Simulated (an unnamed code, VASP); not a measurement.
Hg: VASP beside the unnamed code

The input INCAR:

```
SYSTEM = Hg
ALGO     = Fast           ! electronic algorithm
EDIFF    = 1E-6           ! SCF threshold, eV
ENCUT    = 520            ! plane-wave cutoff, eV
GGA      = PE             ! functional
ISIF     = 2              ! what is computed and relaxed
ISMEAR   = 0              ! smearing method
LASPH    = .TRUE.         ! aspherical terms in the spheres
LCHARG   = .FALSE.        ! write CHGCAR
LREAL    = .FALSE.        ! projectors in reciprocal space
LWAVE    = .FALSE.        ! write WAVECAR
NBANDS   = 12             ! bands
NELM     = 60             ! most SCF steps
PREC     = Accurate       ! precision mode
SIGMA    = 0.1            ! smearing width, eV
```

File KPOINTS:

```
k-points
0
G
  18 18 18
  0 0 0
```

The input POSCAR:

```
Hg
1.0
    1.5684611822      0.9055514858      2.3890190193
   -1.5684611822      0.9055514858      2.3890190193
    0.0000000000     -1.8111029715      2.3890190193
Hg
1
Direct
    0.0000000000      0.0000000000      0.0000000000
```

Input for the unnamed code:

```yaml
crystal:
  lattice:
    - [1.5684611822, 0.9055514858, 2.3890190193]
    - [-1.5684611822, 0.9055514858, 2.3890190193]
    - [0.0, -1.8111029715, 2.3890190193]
  atoms:
    - { symbol: Hg, position: [0.0, 0.0, 0.0] }
basis:
  ecutwfc: 420
kpoints:
  mp_grid: { grid: [18, 18, 18] }
hamiltonian:
  xc: pbe
scf:
  occupations: { method: gaussian, width: 0.1 }
output:
  forces: true
  stress: true
  eigenvalues: true
  write_density: true
  write_potential: true
  elf: true
  volumetric_format: npy
```

Alike in both runs: task single point; functional PBE; k mesh 18 × 18 × 18; occupations gaussian, width 0.1 eV; no spin polarisation.

```csv
,VASP,unnamed code
version,VASP 6.6.1,unnamed code
potentials or method,"VASP PAW PBE potentials, release 64 (Hg)","scalar-relativistic, plane waves, PAW"
plane-wave cutoff (eV),520,420
valence electrons in the cell,12,20
```

|  | VASP | unnamed code | unnamed code less VASP |
| --- | --- | --- | --- |
| gap on the k mesh at the Fermi level (eV) | none | none | - |
| pressure (GPa) | 15.8 | 15.0 | -0.78 |
| traceless stress, the component that is largest in VASP (GPa) | 0.38 | 0.24 | -0.138 |

A gap of «none» marks a metal or a gap that the smearing closes. With one functional, cell and mesh, what is left measures potentials, basis and numerics. VASP's potentials hold 12 valence electrons a cell and the unnamed code's 20, so a difference there can come from the potentials and not from the codes.

Neither program's run includes spin-orbit coupling.

Run times:

|  | VASP | unnamed code |
| --- | --- | --- |
| wall time | not given | 5.5 s |
| run on | 1 core | 1 thread |
| processor | Intel Xeon Platinum 8259CL (Skylake/Cascade Lake) | not recorded |
| launch command | `mpirun -np 1 vasp_std > vasp.out` | `dft run input.yaml --threads 1 --pin off --max-ram 1331MiB --backend cpu --events-out ev --progress --plain --runs-dir out` |

Each run was timed once on a host shared with other jobs, which can slow it. A time includes anything else that the run computed. The unnamed code was a development build.
